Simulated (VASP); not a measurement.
# WS2 (R3m) in VASP: further runs, part 2 of 2

VASP 6.6.1.

## Step 3: Electric field gradients, PBEsol (equal xx and yy strain of +1 %)

The input, INCAR:

```
SYSTEM = WS2
PREC = Accurate
ENCUT = 400
EDIFF = 1E-8
ISMEAR = -1
SIGMA = 0.03
LREAL = .False.
LASPH = .True.
NELM = 120
ALGO = Normal
ISIF = 2
LWAVE = .False.
LCHARG = .False.
GGA = PS
LEFG = .True.
NBANDS = 20
GGA_COMPAT = .False.
```

The input, KPOINTS:

```
regular mesh
0
Gamma
  15 15 15
  0 0 0
```

The input, POSCAR:

```
WS2
1.0
    1.5947903881      0.9207526599      6.1633300000
   -1.5947903881      0.9207526599      6.1633300000
    0.0000000000     -1.8415053197      6.1633300000
W S
1 2
Direct
    0.0000000000      0.0000000000      0.0000000000
    0.7503000000      0.7503000000      0.7503000000
    0.5810000000      0.5810000000      0.5810000000
```

Potentials or basis: VASP PAW PBE potentials, release 64 (W_sv, S).

Run with:

```sh
cat potpaw_PBE.64/W_sv/POTCAR potpaw_PBE.64/S/POTCAR > POTCAR
mpirun -np 1 vasp_std > vasp.out
```

OUTCAR:

```text
SYSTEM = WS2
   PREC = Accurate
   ENCUT = 400
   EDIFF = 1E-8
   ISMEAR = -1
   LREAL = .False.
   LASPH = .True.
   NELM = 120
   ISIF = 2
   GGA = PS

 ion  position               nearest neighbor table
   1  0.000  0.000  0.000-   2 2.40   2 2.40   2 2.40   3 2.43   3 2.43   3 2.43
   2  0.750  0.750  0.750-   1 2.40   1 2.40   1 2.40
   3  0.581  0.581  0.581-   1 2.43   1 2.43   1 2.43

  LATTYP: Found a trigonal (rhomboedric) cell.
 ALAT       =     6.4325561429
 COS(alpha) =     0.8770665574

  Lattice vectors:

 A1 = (   1.5947903881,   0.9207526599,   6.1633300000)
 A2 = (  -1.5947903881,   0.9207526599,   6.1633300000)
 A3 = (   0.0000000000,  -1.8415053197,   6.1633300000)

Analysis of symmetry for initial positions (statically):
=====================================================================
 Subroutine PRICEL returns:
 Original cell was already a primitive cell.

 Routine SETGRP: Setting up the symmetry group for a
 trigonal (rhombohedral) supercell.

 Subroutine GETGRP returns: Found  6 space group operations
 (whereof  6 operations were pure point group operations)
 out of a pool of 12 trial point group operations.

The static configuration has the point symmetry C_3v.

Analysis of symmetry for dynamics (positions and initial velocities):
=====================================================================
 Subroutine PRICEL returns:
 Original cell was already a primitive cell.

 Routine SETGRP: Setting up the symmetry group for a
 trigonal (rhombohedral) supercell.

 Subroutine GETGRP returns: Found  6 space group operations
 (whereof  6 operations were pure point group operations)
 out of a pool of 12 trial point group operations.

The dynamic configuration has the point symmetry C_3v.

 Subroutine INISYM returns: Found  6 space group operations
 (whereof  6 operations are pure point group operations),
 and found     1 'primitive' translations

----------------------------------------------------------------------------------------

                                     Primitive cell

  volume of cell :      54.3017

  direct lattice vectors                    reciprocal lattice vectors
     1.594790388  0.920752660  6.163330000     0.313520826  0.181011333  0.054083318
    -1.594790388  0.920752660  6.163330000    -0.313520826  0.181011333  0.054083318
     0.000000000 -1.841505320  6.163330000     0.000000000 -0.362022667  0.054083318

  length of vectors
     6.432556143  6.432556143  6.432556143     0.366040184  0.366040184  0.366040184

  position of ions in fractional coordinates (direct lattice)
     0.000000000  0.000000000  0.000000000
     0.750300000  0.750300000  0.750300000
     0.581000000  0.581000000  0.581000000

  ion indices of the primitive-cell ions
   primitive index   ion index
                 1           1
                 2           2
                 3           3

[... 81 lines left out ...]
   PSTRESS=    0.0 pullay stress
   NELECT =      26.0000    total number of electrons
   NUPDOWN=      -1.0000    fix difference up-down
   EMIN   =  10.00;   EMAX   =-10.00  energy-range for DOS
   EFERMI =   0.00;   METHOD = LEGACY
   ISMEAR =    -1;   SIGMA  =   0.03  broadening in eV -4-tet -1-fermi 0-gaus
   EFERMI_NEDOS =   21; number of points for ismear=-14 and -15
   IALGO  =     38    algorithm
   IMIX   =      4    mixing-type and parameters
     AMIX     =   0.40;   BMIX     =  1.00
     AMIX_MAG =   1.60;   BMIX_MAG =  1.00
  volume/ion in A,a.u.               =      18.10       122.15
  Fermi-wavevector in a.u.,A,eV,Ry     =   1.280742  2.420251 22.317624  1.640299
  Thomas-Fermi vector in A             =   2.413152
   LORBIT       =      0    0 simple, 1 ext, 2 COOP (PROOUT), +10 PAW based schemes
   GGA     = PS    functional components
   LHFCALC =     F    Hartree Fock is set to
   AEXX    =    0.0000 exact exchange contribution
   IVDW    =     0    specifies the selected vdW correction
   LEPSILON=     F    determine dielectric tensor
   LRPA    =     F    only Hartree local field effects (RPA)
 non-spin polarized calculation
  energy-cutoff  :      400.00
  volume of cell :       54.30
 maximum number of plane-waves:      1004
 NGX is ok and might be reduce to    42

 number of electron      26.0000003 magnetization

 Free energy of the ion-electron system (eV)
  ---------------------------------------------------
  ext. energy  EPLUGINS =         0.00000000
  ---------------------------------------------------
  free energy    TOTEN  =       -25.24522610 eV

  energy without entropy =      -25.24522610  energy(sigma->0) =      -25.24522610

 E-fermi :   7.6634     XC(G=0): -11.0199

 val. band max:        7.1957811918   @ k =   0.4667   0.4667   0.4667
 cond. band min:       8.2194988360   @ k =  -0.2000   0.1333  -0.0000
 fundamental gap:      1.0237176441
 Fermi energy:         7.6633752612

 k-point     1 :       0.0000    0.0000    0.0000
  band No.  band energies     occupation
      1     -67.4775      2.00000
      2     -31.7166      2.00000
      3     -31.5667      2.00000
      4     -31.5667      2.00000
      5      -8.3558      2.00000
      6      -6.3774      2.00000
[... 541 lines left out ...]
     19      15.5478      0.00000
     20      16.0374      0.00000

 [... further k-points ...]

------------------------ aborting loop because EDIFF is reached ----------------------------------------

  FORCE on cell =-STRESS in cart. coord.  units (eV):
  Direction    XX          YY          ZZ          XY          YZ          ZX
  --------------------------------------------------------------------------------------
  -------------------------------------------------------------------------------------
  Total       -1.5049237     -1.5049237     -0.6481006     -0.0000000     -0.0000000      0.0000000
  in kB      -44.4029487    -44.4029487    -19.1222818     -0.0000000     -0.0000000      0.0000000
  external PRESSURE =     -35.9760598 kB  Pullay stress =       0.0000000 kB

 VOLUME and BASIS-vectors are now :
 -----------------------------------------------------------------------------
  energy-cutoff  :      400.00
  volume of cell :       54.30
      direct lattice vectors                 reciprocal lattice vectors
     1.594790388  0.920752660  6.163330000     0.313520826  0.181011333  0.054083318
    -1.594790388  0.920752660  6.163330000    -0.313520826  0.181011333  0.054083318
     0.000000000 -1.841505320  6.163330000     0.000000000 -0.362022667  0.054083318

 POSITION                                       TOTAL-FORCE (eV/Angst)
 -----------------------------------------------------------------------------------
      0.00000      0.00000      0.00000         0.000000     -0.000000     -0.573648
      0.00000      0.00000     13.87304         0.000000      0.000000      0.019428
      0.00000      0.00000     10.74268         0.000000      0.000000      0.554220
 -----------------------------------------------------------------------------------
    total drift:                                0.000000      0.000000      0.000144

  FREE ENERGIE OF THE ION-ELECTRON SYSTEM (eV)
  ---------------------------------------------------
  free  energy   TOTEN  =       -25.2452260979 eV

  energy  without entropy=      -25.2452260976  energy(sigma->0) =      -25.24522610

 Electric field gradients (V/A^2)
---------------------------------------------------------------------
 ion       V_xx      V_yy      V_zz      V_xy      V_xz      V_yz
---------------------------------------------------------------------
   1      77.506    77.506  -155.013     0.000     0.000    -0.000
   2      24.771    24.771   -49.542    -0.000     0.000    -0.000
   3      21.024    21.024   -42.048     0.000     0.000    -0.000
---------------------------------------------------------------------

 Electric field gradients after diagonalization (V/A^2)
 (convention: |V_zz| > |V_xx| > |V_yy|)
----------------------------------------------------------------------
 ion       V_xx      V_yy      V_zz     asymmetry (V_yy - V_xx)/ V_zz
----------------------------------------------------------------------
   1      77.506    77.506  -155.013       0.000
   2      24.771    24.771   -49.542       0.000
   3      21.024    21.024   -42.048       0.000
----------------------------------------------------------------------

           NMR quadrupolar parameters

 Cq : quadrupolar parameter    Cq=e*Q*V_zz/h
 eta: asymmetry parameters     (V_yy - V_xx)/ V_zz
 Q  : nuclear electric quadrupole moment in mb (millibarn)
----------------------------------------------------------------------
 ion       Cq(MHz)       eta       Q (mb)
----------------------------------------------------------------------
   1      -0.375       0.000       1.000
   2      -0.120       0.000       1.000
   3      -0.102       0.000       1.000
----------------------------------------------------------------------
```

stdout:

```text
POSCAR found type information on POSCAR W S
 POSCAR found :  2 types and       3 ions
 scaLAPACK will be used
 -----------------------------------------------------------------------------
|                                                                             |
|                                                                             |
|     You enforced a specific xc type in the INCAR file but a different       |
|     I HOPE YOU KNOW WHAT YOU ARE DOING!                                     |
|                                                                             |
 -----------------------------------------------------------------------------

 LDA part: xc-table for (Slater+PW92), standard interpolation
 POSCAR, INCAR and KPOINTS ok, starting setup
 FFT: planning ... GRIDC
 FFT: planning ... GRID_SOFT
 FFT: planning ... GRID
 WAVECAR not read
 entering main loop
ion   1

ion   2

ion   3
```

Run time: 24 min. Hardware: 1 thread of Oxide Virtual Turin-like, shared host; peak memory 0.38 GiB.

Results:

| Item | Value |
| --- | --- |
| Free energy | -25.2452 eV |
| Pressure | -3.6 GPa |
| Largest force | 0.574 eV/Å |
| Band gap on the k mesh | 1.02 eV (least direct gap 1.78 eV) |
| Largest electric field gradient by atom | W -155.0; S -49.5, -42.0 V/Å² |

Forces in eV/Å, atoms in the order of the input:
```
W    0.000  0.000 -0.574
S    0.000  0.000  0.019
S    0.000  0.000  0.554
```

Levels at points of the mesh, in eV from the valence-band top:
```csv
k point,band 10,band 11,band 12,band 13,band 14,band 15,band 16,band 17
"(0.00, 0.00, 0.00)",-2.35,-2.35,-1.51,-1.15,2.08,2.08,2.45,2.45
```

Electric field gradients, principal values (V/Å²):
| atom | least | middle | greatest (by size) |
| --- | --- | --- | --- |
| 1 W | 77.506 | 77.506 | -155.013 |
| 2 S | 24.771 | 24.771 | -49.542 |
| 3 S | 21.024 | 21.024 | -42.048 |

Caveat: the cell differs from its parent crystal (equal xx and yy strain of +1 %); the cell stands under tension; without QUAD_EFG the Cq values of the log hold for a quadrupole moment of 1 mb, not for the nuclei; the PAW data sets were made with another functional, which shifts forces and pressure a little; spin-orbit coupling is left out, which moves the levels of the heavy elements. A k mesh can miss the band edges.

## Step 4: Electric field gradients, PBEsol (zz strain of +2 %)

INCAR is that of step 3.

KPOINTS is that of step 3.

The input, POSCAR:

```
WS2
1.0
    1.5790003843      0.9116362969      6.2865966000
   -1.5790003843      0.9116362969      6.2865966000
    0.0000000000     -1.8232725938      6.2865966000
W S
1 2
Direct
    0.0000000000      0.0000000000      0.0000000000
    0.7503000000      0.7503000000      0.7503000000
    0.5810000000      0.5810000000      0.5810000000
```

Potentials or basis: VASP PAW PBE potentials, release 64 (W_sv, S).

Run with:

```sh
cat potpaw_PBE.64/W_sv/POTCAR potpaw_PBE.64/S/POTCAR > POTCAR
mpirun -np 1 vasp_std > vasp.out
```

OUTCAR:

```text
SYSTEM = WS2
   PREC = Accurate
   ENCUT = 400
   EDIFF = 1E-8
   ISMEAR = -1
   LREAL = .False.
   LASPH = .True.
   NELM = 120
   ISIF = 2
   GGA = PS

 ion  position               nearest neighbor table
   1  0.000  0.000  0.000-   2 2.41   2 2.41   2 2.41   3 2.44   3 2.44   3 2.44
   2  0.750  0.750  0.750-   1 2.41   1 2.41   1 2.41
   3  0.581  0.581  0.581-   1 2.44   1 2.44   1 2.44

  LATTYP: Found a trigonal (rhomboedric) cell.
 ALAT       =     6.5456565570
 COS(alpha) =     0.8836174047

  Lattice vectors:

 A1 = (   1.5790003843,   0.9116362969,   6.2865966000)
 A2 = (  -1.5790003843,   0.9116362969,   6.2865966000)
 A3 = (   0.0000000000,  -1.8232725938,   6.2865966000)

Analysis of symmetry for initial positions (statically):
=====================================================================
 Subroutine PRICEL returns:
 Original cell was already a primitive cell.

 Routine SETGRP: Setting up the symmetry group for a
 trigonal (rhombohedral) supercell.

 Subroutine GETGRP returns: Found  6 space group operations
 (whereof  6 operations were pure point group operations)
 out of a pool of 12 trial point group operations.

The static configuration has the point symmetry C_3v.

Analysis of symmetry for dynamics (positions and initial velocities):
=====================================================================
 Subroutine PRICEL returns:
 Original cell was already a primitive cell.

 Routine SETGRP: Setting up the symmetry group for a
 trigonal (rhombohedral) supercell.

[... 166 lines left out ...]
      4     -31.5273      2.00000
      5      -8.3570      2.00000
      6      -6.4994      2.00000
[... 541 lines left out ...]
     19      15.6101      0.00000
     20      16.0845      0.00000

 [... further k-points ...]

------------------------ aborting loop because EDIFF is reached ----------------------------------------

  FORCE on cell =-STRESS in cart. coord.  units (eV):
  Direction    XX          YY          ZZ          XY          YZ          ZX
  --------------------------------------------------------------------------------------
  -------------------------------------------------------------------------------------
  Total       -0.9966262     -0.9966262     -1.9325986      0.0000000     -0.0000000     -0.0000000
  in kB      -29.4084548    -29.4084548    -57.0271355      0.0000000     -0.0000000     -0.0000000
  external PRESSURE =     -38.6146817 kB  Pullay stress =       0.0000000 kB

 VOLUME and BASIS-vectors are now :
 -----------------------------------------------------------------------------
  energy-cutoff  :      400.00
  volume of cell :       54.30
      direct lattice vectors                 reciprocal lattice vectors
     1.579000384  0.911636297  6.286596600     0.316656034  0.182821447  0.053022860
    -1.579000384  0.911636297  6.286596600    -0.316656034  0.182821447  0.053022860
     0.000000000 -1.823272594  6.286596600     0.000000000 -0.365642893  0.053022860

 POSITION                                       TOTAL-FORCE (eV/Angst)
 -----------------------------------------------------------------------------------
      0.00000      0.00000      0.00000         0.000000     -0.000000     -0.572672
      0.00000      0.00000     14.15050         0.000000      0.000000     -0.351426
      0.00000      0.00000     10.95754         0.000000      0.000000      0.924097
 -----------------------------------------------------------------------------------
    total drift:                                0.000000      0.000000     -0.000064

  FREE ENERGIE OF THE ION-ELECTRON SYSTEM (eV)
  ---------------------------------------------------
  free  energy   TOTEN  =       -25.2446612924 eV

  energy  without entropy=      -25.2446612924  energy(sigma->0) =      -25.24466129

 Electric field gradients (V/A^2)
---------------------------------------------------------------------
 ion       V_xx      V_yy      V_zz      V_xy      V_xz      V_yz
---------------------------------------------------------------------
   1      69.913    69.913  -139.827    -0.000     0.000    -0.000
   2      21.576    21.576   -43.151     0.000     0.000    -0.000
   3      17.666    17.666   -35.331    -0.000     0.000     0.000
---------------------------------------------------------------------

 Electric field gradients after diagonalization (V/A^2)
 (convention: |V_zz| > |V_xx| > |V_yy|)
----------------------------------------------------------------------
 ion       V_xx      V_yy      V_zz     asymmetry (V_yy - V_xx)/ V_zz
----------------------------------------------------------------------
   1      69.913    69.913  -139.827       0.000
   2      21.576    21.576   -43.151       0.000
   3      17.666    17.666   -35.331       0.000
----------------------------------------------------------------------

           NMR quadrupolar parameters

 Cq : quadrupolar parameter    Cq=e*Q*V_zz/h
 eta: asymmetry parameters     (V_yy - V_xx)/ V_zz
 Q  : nuclear electric quadrupole moment in mb (millibarn)
----------------------------------------------------------------------
 ion       Cq(MHz)       eta       Q (mb)
----------------------------------------------------------------------
   1      -0.338       0.000       1.000
   2      -0.104       0.000       1.000
   3      -0.085       0.000       1.000
----------------------------------------------------------------------
```

stdout:

```text
POSCAR found type information on POSCAR W S
 POSCAR found :  2 types and       3 ions
 scaLAPACK will be used
 -----------------------------------------------------------------------------
|                                                                             |
|                                                                             |
|     You enforced a specific xc type in the INCAR file but a different       |
|     I HOPE YOU KNOW WHAT YOU ARE DOING!                                     |
|                                                                             |
 -----------------------------------------------------------------------------

 LDA part: xc-table for (Slater+PW92), standard interpolation
 POSCAR, INCAR and KPOINTS ok, starting setup
 FFT: planning ... GRIDC
 FFT: planning ... GRID_SOFT
 FFT: planning ... GRID
 WAVECAR not read
 entering main loop
ion   1

ion   2

ion   3
```

It took 24 min on 1 thread of Oxide Virtual Turin-like, shared host; peak memory 0.43 GiB.

Results:

```yaml
Free_energy: -25.2447 eV
Pressure: -3.9 GPa
Largest_force: 0.924 eV/Å
Band_gap_on_the_k_mesh: 1.11 eV (least direct gap 1.97 eV)
Largest_electric_field_gradient_by_atom: W -139.8; S -43.2, -35.3 V/Å²
```

Forces in eV/Å, atoms in the order of the input:
```
W    0.000  0.000 -0.573
S    0.000  0.000 -0.351
S    0.000  0.000  0.924
```

Levels at points of the mesh, in eV from the valence-band top:
| k point | band 9 | band 10 | band 11 | band 12 | band 13 | band 14 | band 15 | band 16 | band 17 | band 18 |
| --- | --- | --- | --- | --- | --- | --- | --- | --- | --- | --- |
| (0.00, 0.00, 0.00) | -3.17 | -1.96 | -1.96 | -1.56 | -1.16 | 2.36 | 2.36 | 2.63 | 2.63 | 4.82 |

Electric field gradients, principal values (V/Å²):
```
atom   least  middle  greatest (by size)
 1 W  69.913  69.913            -139.827
 2 S  21.576  21.576             -43.151
 3 S  17.666  17.666             -35.331
```

Caveat: the cell differs from its parent crystal (zz strain of +2 %); the cell stands under tension; without QUAD_EFG the Cq values of the log hold for a quadrupole moment of 1 mb, not for the nuclei; the PAW data sets were made with another functional, which shifts forces and pressure a little; spin-orbit coupling is left out, which moves the levels of the heavy elements. A k mesh can miss the band edges.

## Step 5: The runs side by side

```csv
cell,gap on the mesh (eV),pressure (GPa),largest force (eV/Å)
"a = 6.422 Å, angles 28.2°, 3 atoms",1.05,2.9,0.63
"a = 6.433 Å, angles 28.7°, 3 atoms",1.02,-3.6,0.57
"a = 6.546 Å, angles 27.9°, 3 atoms",1.11,-3.9,0.92
```

Alike in all rows: task electric field gradients; level PBEsol; potentials or basis VASP PAW PBE potentials, release 64 (W_sv, S); no spin polarisation; k mesh 15 × 15 × 15; cutoff (eV) 400; smearing fermi-dirac 0.03 eV.

Caveats: the PAW data sets were made with another functional, which shifts forces and pressure a little; spin-orbit coupling is left out, which moves the levels of the heavy elements; the cell stands under tension (at least some runs).

Absolute energies hang on the potentials; compare differences alone.
